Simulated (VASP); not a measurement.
Input of a VASP 6.6.1 run:

The input INCAR:

```
SYSTEM = HfTe2WS2
ALGO = Normal
DIPOL = 0.5 0.5 0.508
EDIFF = 1E-6
ENCUT = 400
GGA = PS
GGA_COMPAT = .FALSE.
IDIPOL = 3
ISIF = 2
ISMEAR = 0
IVDW = 13
LASPH = .TRUE.
LCHARG = .FALSE.
LDIPOL = .TRUE.
LREAL = .FALSE.
LWAVE = .FALSE.
NBANDS = 33
NELM = 120
NELMDL = -8
PREC = Accurate
SIGMA = 0.04
```

The input KPOINTS:

```
k-points
0
G
  12 12 1
  0 0 0
```

POSCAR

```
HfTe2WS2
1.0
    3.5248774977      0.0000000000      0.0000000000
   -1.7624387488      3.0526334582      0.0000000000
    0.0000000000      0.0000000000     24.7200000000
Te W S Hf
2 1 2 1
Direct
    0.6666666667      0.3333333333      0.2961065526
    0.6666666667      0.3333333333      0.4413554267
    0.3333333333      0.6666666667      0.3687387600
    0.6666666667      0.3333333333      0.5869032017
    0.0000000000      0.0000000000      0.7063579935
    0.3333333333      0.6666666667      0.6466545703
```

Potentials or basis: VASP PAW PBE potentials, release 64 (Te, W_sv, S, Hf_pv).

Command:

```sh
$ cat potpaw_PBE.64/Te/POTCAR potpaw_PBE.64/W_sv/POTCAR potpaw_PBE.64/S/POTCAR potpaw_PBE.64/Hf_pv/POTCAR > POTCAR
$ mpirun -np 1 vasp_std > vasp.out
```

**Question.** Predict the largest force.

**Answer.** 0.052 eV/Å.

**Question.** Estimate the band gap on the k mesh.

**Answer.** 0.06 eV (least direct gap 0.55 eV).

**Question.** Estimate the dispersion energy per atom.

**Answer.** -0.195 eV.

Forces on the atoms (eV/Å):
```
Te   0.000  0.000 -0.034
Te   0.000  0.000  0.036
W    0.000  0.000 -0.005
S    0.000  0.000  0.050
S    0.000  0.000 -0.052
Hf   0.000  0.000  0.006
```

Caveat: the PAW data sets were made with another functional, which shifts forces and pressure a little; spin-orbit coupling is left out, which moves the levels of the heavy elements.

The PBEsol+D4 single point behind this (6 atoms in its input) took 4.5 min on one MPI rank of Intel Xeon 8481C. The host was shared with other jobs.
